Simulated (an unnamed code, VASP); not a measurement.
## Ir: VASP beside the unnamed code

File INCAR:

```
PREC = Accurate ; ENCUT = 560
EDIFF = 1E-6 ; ISMEAR = 0
SIGMA = 0.15 ; LREAL = F
LASPH = T ; NELM = 120
ALGO = Normal ; ISIF = 2
LWAVE = F ; LCHARG = F
NBANDS = 14 ; GGA_COMPAT = F
```

Contents of KPOINTS:

```
Automatic mesh
0
Gamma
  22 22 22
```

POSCAR

```
Ir
1.0
    0.0000000000      2.1306022431      1.5645012271
    2.1306022431      0.0000000000      1.5645012271
    2.1306022431      2.1306022431      0.0000000000
Ir
1
Direct
    0.0000000000      0.0000000000      0.0000000000
```

Input for the unnamed code:

```yaml
crystal:
  lattice:
    - [0.0, 2.1306022431, 1.5645012271]
    - [2.1306022431, 0.0, 1.5645012271]
    - [2.1306022431, 2.1306022431, 0.0]
  atoms:
    - { symbol: Ir, position: [0.0, 0.0, 0.0] }
basis:
  ecutwfc: 420
kpoints:
  mp_grid: { grid: [22, 22, 22] }
hamiltonian:
  xc: lda
  pseudopotentials: { kind: paw, paw: { folder: soft_1 } }
scf:
  occupations: { method: gaussian, width: 0.15 }
output:
  forces: true
  stress: true
  eigenvalues: true
```

Alike in both runs: task single point; functional LDA; k mesh 22 × 22 × 22; occupations gaussian, width 0.15 eV; no spin polarisation.

```csv
,VASP,unnamed code
version,VASP 6.6.1,unnamed code
potentials or method,"VASP PAW LDA potentials, release 64 (Ir_sv_GW)","scalar-relativistic, plane waves, PAW"
plane-wave cutoff (eV),560,420
valence electrons in the cell,17,17
```

|  | VASP | unnamed code | unnamed code less VASP |
| --- | --- | --- | --- |
| gap on the k mesh at the Fermi level (eV) | none | none | - |
| pressure (GPa) | 2.0 | 2.4 | +0.47 |
| traceless stress, the component that is largest in VASP (GPa) | 16.30 | 16.48 | +0.179 |

The unnamed code warns that its potentials were made for another functional, while VASP's fit it. LDA's correlation is that of Perdew and Zunger in VASP and of Perdew and Wang (1992) in the unnamed code. A gap of «none» marks a metal or a gap that the smearing closes.

Neither program's run includes spin-orbit coupling.

Run times:

|  | VASP | unnamed code |
| --- | --- | --- |
| wall time | not given | 9.7 s |
| run on | 1 core | 1 thread |
| processor | Intel Xeon Platinum 8259CL (Skylake/Cascade Lake) | Intel Xeon Platinum 8223CL (Skylake/Cascade Lake) |
| launch command | `mpirun -np 1 vasp_std > vasp.out` | `dft run input.yaml --threads 1 --pin off --max-ram 2048MiB --backend cpu --events-out ev --progress --plain --runs-dir out` |

Each time is that of a single run on a host shared with other jobs, which can slow it. A run may also have computed things that aren't shown. The unnamed code was a development build. These times show the scale of the cost.
